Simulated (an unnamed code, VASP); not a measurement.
This is a calculation of NbCd3 for VASP 6.6.1.

Contents of INCAR:

```
  PREC = Accurate
  ENCUT = 520
  EDIFF = 1E-6
  ISMEAR = -1
  SIGMA = 0.05
  LREAL = False
  LASPH = True
  NELM = 100
  ALGO = Normal
  ISIF = 2
  LWAVE = False
  LCHARG = False
  GGA = PS
  NBANDS = 32
```

Contents of KPOINTS:

```
Automatic mesh
0
Gamma
  6 6 6
```

POSCAR

```
NbCd3
1.0
    4.1289554482      0.0000000000      0.0000000000
    0.0000000000      4.1289554482      0.0000000000
    0.0000000000      0.0000000000      4.1289554482
Cd Nb
3 1
Direct
    0.5000000000      0.5000000000      0.0000000000
    0.5000000000      0.0000000000      0.5000000000
    0.0000000000      0.5000000000      0.5000000000
    0.0000000000      0.0000000000      0.0000000000
```

Potentials or basis: VASP PAW PBE potentials, release 64 (Cd, Nb_sv).

Command:

```bash
$ cat potpaw_PBE.64/Cd/POTCAR potpaw_PBE.64/Nb_sv/POTCAR > POTCAR
$ mpirun -np 1 vasp_std > vasp.out
```

Q: Translate it to the unnamed code. Potentials there: unnamed-code PAW.

A: As run (the cutoff follows the program's own potentials):

File input.yaml:

```yaml
crystal:
  lattice:
    - [4.1289554482, 0.0, 0.0]
    - [0.0, 4.1289554482, 0.0]
    - [0.0, 0.0, 4.1289554482]
  atoms:
    - { symbol: Cd, position: [0.5, 0.5, 0.0] }
    - { symbol: Cd, position: [0.5, 0.0, 0.5] }
    - { symbol: Cd, position: [0.0, 0.5, 0.5] }
    - { symbol: Nb, position: [0.0, 0.0, 0.0] }
hamiltonian:
  xc: pbesol
  pseudopotentials: { kind: paw }
kpoints:
  mp_grid: { grid: [6, 6, 6] }
scf:
  occupations: { method: fermi_dirac, width: 0.05 }
output:
  forces: true
  stress: true
  eigenvalues: true
```

Potentials or basis: unnamed-code PAW.

Command:

```bash
$ dft run input.yaml --threads 1 --pin off --max-ram 3584MiB --backend cpu --events-out ev --progress --plain --runs-dir out
```

Both were run:

|  | VASP | unnamed code | unnamed code less VASP |
| --- | --- | --- | --- |
| gap on the k mesh at the Fermi level (eV) | none | none | - |
| pressure (GPa) | 10.6 | 9.9 | -0.76 |

VASP's potentials were made for PBE, not for PBEsol. A gap of «none» marks a metal or a gap that the smearing closes. VASP's potentials hold 49 valence electrons a cell and the unnamed code's 73, so a difference there can come from the potentials and not from the codes.

How long it took:

|  | VASP | unnamed code |
| --- | --- | --- |
| wall time | not given | 1.7 s |
| run on | 1 core | 2 threads |
| processor | Intel Xeon Platinum 8488C (Sapphire Rapids) | Intel Xeon Platinum 8375C (Ice Lake) |
| launch command | `mpirun -np 1 vasp_std > vasp.out` | `dft run input.yaml --threads 2 --pin off --max-ram 5632MiB --backend cpu --events-out ev --progress --plain --runs-dir out` |

Each run was timed once on a shared host, so it is rough. A time includes anything else that the run computed. The unnamed code was a development build.
